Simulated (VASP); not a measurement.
# Zn2PtO3 (P-62m) in VASP: single point with PBE

Aim: the single point of Zn2PtO3 with PBE.

Program: VASP 6.6.1. These are calculated values, not measurements. Logs are shortened: lines on timing, memory, paths and dates and some standing lists are left out, and cuts for length are marked.

## (1) The cell of the first run

Symmetry: P-62m, No. 189, hexagonal system. Conventional cell: a = 5.198 Å, b = 5.198 Å, c = 2.842 Å, α = 90.00°, β = 90.00°, γ = 120.00°. Within 3.1 Å of Zn (site symmetry -6) lie 6 O at 2.20 Å and 5 Zn at 2.84 to 3.00 Å and 3 Pt at 3.00 Å. Within 3.1 Å of Pt (site symmetry -62m) lie 6 O at 2.33 Å and 2 Pt at 2.84 Å and 6 Zn at 3.00 Å. Within 3.0 Å of O (site symmetry m2m) lie 4 Zn at 2.20 Å and 2 Pt at 2.33 Å and 6 O at 2.84 to 2.91 Å.

The cell was generated, and may not be a known phase.

## (2) Single point, PBE

Contents of INCAR:

```
PREC     = Accurate       # precision mode
ENCUT    = 600            # plane-wave cutoff, eV
EDIFF    = 1E-6           # SCF threshold, eV
ISMEAR   = 0              # smearing method
SIGMA    = 0.15           # smearing width, eV
LREAL    = F              # projectors in reciprocal space
LASPH    = T              # aspherical terms in the spheres
NELM     = 120            # most SCF steps
ALGO     = Normal         # electronic algorithm
ISIF     = 2              # what is computed and relaxed
LWAVE    = F              # write WAVECAR
LCHARG   = T              # write CHGCAR
GGA      = PE             # functional
LELF     = T              # ELF
LVHAR    = T            
NBANDS   = 35             # bands
GGA_COMPAT= F
```

Contents of KPOINTS:

```
regular mesh
0
Gamma
  3 3 4
```

Contents of POSCAR:

```
Zn2PtO3
1.0
    5.1976178642      0.0000000000      0.0000000000
   -2.5988089321      4.5012691095      0.0000000000
    0.0000000000      0.0000000000      2.8418492239
Zn Pt O
2 1 3
Direct
    0.3333333333      0.6666666667      0.5000000000
    0.6666666667      0.3333333333      0.5000000000
    0.0000000000      0.0000000000      0.5000000000
    0.6446470875      0.0000000000      0.0000000000
    0.0000000000      0.6446470875      0.0000000000
    0.3553529125      0.3553529125      0.0000000000
```

Potentials or basis: VASP PAW PBE potentials, release 64 (Zn, Pt, O).

Launch:

```bash
$ cat potpaw_PBE.64/Zn/POTCAR potpaw_PBE.64/Pt/POTCAR potpaw_PBE.64/O/POTCAR > POTCAR
$ mpirun -np 1 vasp_std > vasp.out
```

OUTCAR:

```text
PREC = Accurate
   ENCUT = 600
   EDIFF = 1E-6
   ISMEAR = 0
   LREAL = F
   LASPH = T
   NELM = 120
   ISIF = 2
   GGA = PE

 ion  position               nearest neighbor table
   1  0.333  0.667  0.500-   5 2.20   5 2.20   4 2.20   4 2.20   6 2.20   6 2.20   2 3.00   3 3.00
                             2 3.00   3 3.00   3 3.00   2 3.00
   2  0.667  0.333  0.500-   4 2.20   4 2.20   5 2.20   5 2.20   6 2.20   6 2.20   1 3.00   3 3.00
                             1 3.00   3 3.00   3 3.00   1 3.00
   3  0.000  0.000  0.500-   5 2.33   6 2.33   5 2.33   6 2.33   4 2.33   4 2.33   1 3.00   2 3.00
                             1 3.00   2 3.00   2 3.00   1 3.00
   4  0.645  0.000  0.000-   2 2.20   2 2.20   1 2.20   1 2.20   3 2.33   3 2.33
   5  0.000  0.645  0.000-   1 2.20   1 2.20   2 2.20   2 2.20   3 2.33   3 2.33
   6  0.355  0.355  0.000-   1 2.20   1 2.20   2 2.20   2 2.20   3 2.33   3 2.33

  LATTYP: Found a hexagonal cell.
 ALAT       =     5.1976178642
 C/A-ratio  =     0.5467599385

  Lattice vectors:

 A1 = (   5.1976178642,   0.0000000000,   0.0000000000)
 A2 = (  -2.5988089321,   4.5012691095,   0.0000000000)
 A3 = (   0.0000000000,   0.0000000000,   2.8418492239)

Analysis of symmetry for initial positions (statically):
=====================================================================
 Subroutine PRICEL returns:
 Original cell was already a primitive cell.

 Routine SETGRP: Setting up the symmetry group for a
 hexagonal supercell.

 Subroutine GETGRP returns: Found 12 space group operations
 (whereof 12 operations were pure point group operations)
 out of a pool of 24 trial point group operations.

The static configuration has the point symmetry D_3h.

Analysis of symmetry for dynamics (positions and initial velocities):
=====================================================================
 Subroutine PRICEL returns:
 Original cell was already a primitive cell.

 Routine SETGRP: Setting up the symmetry group for a
 hexagonal supercell.

 Subroutine GETGRP returns: Found 12 space group operations
 (whereof 12 operations were pure point group operations)
 out of a pool of 24 trial point group operations.

The dynamic configuration has the point symmetry D_3h.

 Subroutine INISYM returns: Found 12 space group operations
 (whereof 12 operations are pure point group operations),
 and found     1 'primitive' translations

----------------------------------------------------------------------------------------

                                     Primitive cell

  volume of cell :      66.4876

  direct lattice vectors                    reciprocal lattice vectors
     5.197617864  0.000000000  0.000000000     0.192395829  0.111079784  0.000000000
    -2.598808932  4.501269109  0.000000000     0.000000000  0.222159568  0.000000000
     0.000000000  0.000000000  2.841849224     0.000000000  0.000000000  0.351883552

  length of vectors
     5.197617864  5.197617864  2.841849224     0.222159568  0.222159568  0.351883552

  position of ions in fractional coordinates (direct lattice)
     0.333333333  0.666666667  0.500000000
     0.666666667  0.333333333  0.500000000
     0.000000000  0.000000000  0.500000000
     0.644647087  0.000000000  0.000000000
     0.000000000  0.644647087  0.000000000
     0.355352913  0.355352913  0.000000000

  ion indices of the primitive-cell ions
   primitive index   ion index
                 1           1
                 2           2
                 3           3
                 4           4
                 5           5
                 6           6

----------------------------------------------------------------------------------------

 KPOINTS: regular mesh

Automatic generation of k-mesh.
 Grid dimensions read from file:
 generate k-points for:    3    3    4

 Generating k-lattice:

  Cartesian coordinates                     Fractional coordinates (reciprocal lattice)
     0.064131943  0.037026595  0.000000000     0.333333333 -0.000000000  0.000000000
     0.000000000  0.074053189  0.000000000     0.000000000  0.333333333  0.000000000
     0.000000000  0.000000000  0.087970888     0.000000000  0.000000000  0.250000000

  Length of vectors
     0.074053189  0.074053189  0.087970888

  Shift w.r.t. Gamma in fractional coordinates (k-lattice)
     0.000000000  0.000000000  0.000000000

 Subroutine IBZKPT returns following result:
 ===========================================

 Found      9 irreducible k-points:

 Following reciprocal coordinates:
            Coordinates               Weight
  0.000000  0.000000  0.000000      1.000000
  0.333333 -0.000000  0.000000      6.000000
  0.333333  0.333333  0.000000      2.000000
  0.000000  0.000000  0.250000      2.000000
  0.333333 -0.000000  0.250000     12.000000
  0.333333  0.333333  0.250000      4.000000
  0.000000  0.000000  0.500000      1.000000
  0.333333 -0.000000  0.500000      6.000000
  0.333333  0.333333  0.500000      2.000000
   k-points           NKPTS =      9   k-points in BZ     NKDIM =      9   number of bands    NBANDS=     35
   number of dos      NEDOS =    301   number of ions     NIONS =      6
   total plane-waves  NPLWV =  42336
   dimension x,y,z NGX =    42 NGY =   42 NGZ =   24
   dimension x,y,z NGXF=    84 NGYF=   84 NGZF=   48
   ions per type =               2   1   3
   NGX,Y,Z   is equivalent  to a cutoff of  13.43, 13.43, 14.04 a.u.
   NGXF,Y,Z  is equivalent  to a cutoff of  26.87, 26.87, 28.08 a.u.
 SYSTEM =  unknown system
   PREC   = accura    normal or accurate (medium, high low for compatibility)
   ISTART =      0    job   : 0-new  1-cont  2-samecut
   ICHARG =      2    charge: 1-file 2-atom 10-const
   ISPIN  =      1    spin polarized calculation?
   LNONCOLLINEAR =      F non collinear calculations
   LSORBIT =      F    spin-orbit coupling
   LASPH  =      T    aspherical Exc in radial PAW
   ENCUT  =  600.0 eV  44.10 Ry    6.64 a.u.  10.38 10.38  5.68*2*pi/ulx,y,z
   NELM   =    120;   NELMIN=  2; NELMDL= -5     # of ELM steps
   EDIFF  = 0.1E-05   stopping-criterion for ELM
   LREAL  =      F    real-space projection
   EDIFFG = 0.1E-04   stopping-criterion for IOM
   NSW    =      0    number of steps for IOM
   IBRION =     -1    ionic relax: 0-MD 1-quasi-New 2-CG
   NFREE  =      0    steps in history (QN), initial steepest desc. (CG)
   ISIF   =      2    stress and relaxation
   ISYM   =      2    0-nonsym 1-usesym 2-fastsym
   POTIM  = 0.5000    time-step for ionic-motion
   TEBEG  =    0.0;   TEEND  =   0.0 temperature during run
   PSTRESS=    0.0 pullay stress
   NELECT =      52.0000    total number of electrons
   NUPDOWN=      -1.0000    fix difference up-down
   EMIN   =  10.00;   EMAX   =-10.00  energy-range for DOS
   EFERMI =   0.00;   METHOD = LEGACY
   ISMEAR =     0;   SIGMA  =   0.15  broadening in eV -4-tet -1-fermi 0-gaus
   EFERMI_NEDOS =   21; number of points for ismear=-14 and -15
   IALGO  =     38    algorithm
   IMIX   =      4    mixing-type and parameters
     AMIX     =   0.40;   BMIX     =  1.00
     AMIX_MAG =   1.60;   BMIX_MAG =  1.00
  volume/ion in A,a.u.               =      11.08        74.78
  Fermi-wavevector in a.u.,A,eV,Ry     =   1.508328  2.850327 30.953985  2.275054
  Thomas-Fermi vector in A             =   2.618797
   LORBIT       =      0    0 simple, 1 ext, 2 COOP (PROOUT), +10 PAW based schemes
   GGA     = PE    functional components
   LHFCALC =     F    Hartree Fock is set to
   AEXX    =    0.0000 exact exchange contribution
   IVDW    =     0    specifies the selected vdW correction
   LEPSILON=     F    determine dielectric tensor
   LRPA    =     F    only Hartree local field effects (RPA)
 non-spin polarized calculation
 Gauss-broadening in eV      SIGMA  =   0.15
  energy-cutoff  :      600.00
  volume of cell :       66.49
 maximum number of plane-waves:      2244
 NGX is ok and might be reduce to    42

 number of electron      51.9999988 magnetization

 Free energy of the ion-electron system (eV)
  ---------------------------------------------------
  ext. energy  EPLUGINS =         0.00000000
  ---------------------------------------------------
  free energy    TOTEN  =       -25.45049889 eV

  energy without entropy =      -25.37119058  energy(sigma->0) =      -25.41084474

 E-fermi :   4.8276     XC(G=0): -12.1256

 val. band max:        4.7710694671   @ k =   0.3333   0.3333   0.2500
 cond. band min:       4.8380765857   @ k =   0.3333   0.3333   0.0000
 fundamental gap:      0.0670071186
 Fermi energy:         4.8276139524

 k-point     1 :       0.0000    0.0000    0.0000
  band No.  band energies     occupation
      1     -14.4881      2.00000
      2     -13.3726      2.00000
      3     -13.3726      2.00000
      4      -2.6201      2.00000
      5      -2.1174      2.00000
      6      -1.6181      2.00000
[... 27 lines left out ...]
     34      13.2797      0.00000
     35      18.6438      0.00000

 k-point     2 :       0.3333   -0.0000    0.0000
  band No.  band energies     occupation
      1     -14.1973      2.00000
      2     -13.6155      2.00000
      3     -13.4597      2.00000
      4      -2.7614      2.00000
      5      -2.4350      2.00000
      6      -1.8960      2.00000
[... 27 lines left out ...]
     34      16.1207      0.00000
     35      17.0430      0.00000

 k-point     3 :       0.3333    0.3333    0.0000
  band No.  band energies     occupation
      1     -13.8171      2.00000
      2     -13.8171      2.00000
      3     -13.6611      2.00000
      4      -2.4858      2.00000
      5      -2.4348      2.00000
      6      -2.4348      2.00000
[... 27 lines left out ...]
     34      17.9841      0.00000
     35      18.7188      0.00000
[... 153 lines left out ...]
 k-point     8 :       0.3333   -0.0000    0.5000
  band No.  band energies     occupation
      1     -13.4269      2.00000
      2     -13.1023      2.00000
      3     -12.9985      2.00000
      4      -3.0176      2.00000
      5      -2.3292      2.00000
      6      -2.3085      2.00000
[... 27 lines left out ...]
     34      14.1175      0.00000
     35      14.7473      0.00000

 k-point     9 :       0.3333    0.3333    0.5000
  band No.  band energies     occupation
      1     -13.2622      2.00000
      2     -13.2622      2.00000
      3     -13.0183      2.00000
      4      -2.5113      2.00000
      5      -2.5113      2.00000
      6      -2.4535      2.00000
[... 27 lines left out ...]
     34      14.7232      0.00000
     35      14.7232      0.00000

------------------------ aborting loop because EDIFF is reached ----------------------------------------

  FORCE on cell =-STRESS in cart. coord.  units (eV):
  Direction    XX          YY          ZZ          XY          YZ          ZX
  --------------------------------------------------------------------------------------
  -------------------------------------------------------------------------------------
  Total        0.4157503      0.4157503      0.0488667      0.0000000     -0.0000000      0.0000000
  in kB       10.0185016     10.0185016      1.1775613      0.0000000     -0.0000000      0.0000000
  external PRESSURE =       7.0715215 kB  Pullay stress =       0.0000000 kB

 VOLUME and BASIS-vectors are now :
 -----------------------------------------------------------------------------
  energy-cutoff  :      600.00
  volume of cell :       66.49
      direct lattice vectors                 reciprocal lattice vectors
     5.197617864  0.000000000  0.000000000     0.192395829  0.111079784  0.000000000
    -2.598808932  4.501269109  0.000000000     0.000000000  0.222159568  0.000000000
     0.000000000  0.000000000  2.841849224     0.000000000  0.000000000  0.351883552

 POSITION                                       TOTAL-FORCE (eV/Angst)
 -----------------------------------------------------------------------------------
     -0.00000      3.00085      1.42092         0.000000      0.000000      0.000000
      2.59881      1.50042      1.42092         0.000000      0.000000      0.000000
      0.00000      0.00000      1.42092         0.000000      0.000000      0.000000
      3.35063      0.00000      0.00000         0.039158      0.000000      0.000000
     -1.67531      2.90173      0.00000        -0.019579      0.033912      0.000000
      0.92349      1.59954      0.00000        -0.019579     -0.033912     -0.000000
 -----------------------------------------------------------------------------------
    total drift:                               -0.000001     -0.000001      0.000000

  FREE ENERGIE OF THE ION-ELECTRON SYSTEM (eV)
  ---------------------------------------------------
  free  energy   TOTEN  =       -25.4504988924 eV

  energy  without entropy=      -25.3711905837  energy(sigma->0) =      -25.41084474
```

Run time: 38 s. Hardware: 1 thread of Intel Xeon (Emerald Rapids), shared host; peak memory 0.2 GiB.

Results:

- Free energy: -25.4505 eV
- Pressure: 0.7 GPa
- Largest force: 0.039 eV/Å
- Band gap on the k mesh: zero (bands 26 and 27 overlap by 0.67 eV)

Forces on the atoms (eV/Å):
```
Zn   0.000  0.000  0.000
Zn   0.000  0.000  0.000
Pt   0.000  0.000  0.000
O    0.039  0.000  0.000
O   -0.020  0.034  0.000
O   -0.020 -0.034  0.000
```

Levels at points of the mesh, in eV from the Fermi level:
| k point | band 23 | band 24 | band 25 | band 26 | band 27 | band 28 |
| --- | --- | --- | --- | --- | --- | --- |
| (0.00, 0.00, 0.00) | -2.57 | -1.34 | -0.52 | -0.52 | 0.17 | 0.17 |
| (0.00, 0.00, 0.50) | -0.81 | -0.81 | -0.20 | 0.50 | 0.50 | 3.62 |

Caveat: the k points lie up to 0.55 Å⁻¹ apart, too coarse for converged energies and pressures of a metal; spin-orbit coupling is left out, which moves the levels of the heavy elements.

The gap in the log of VASP goes by the Fermi energy; the results here count the filled bands.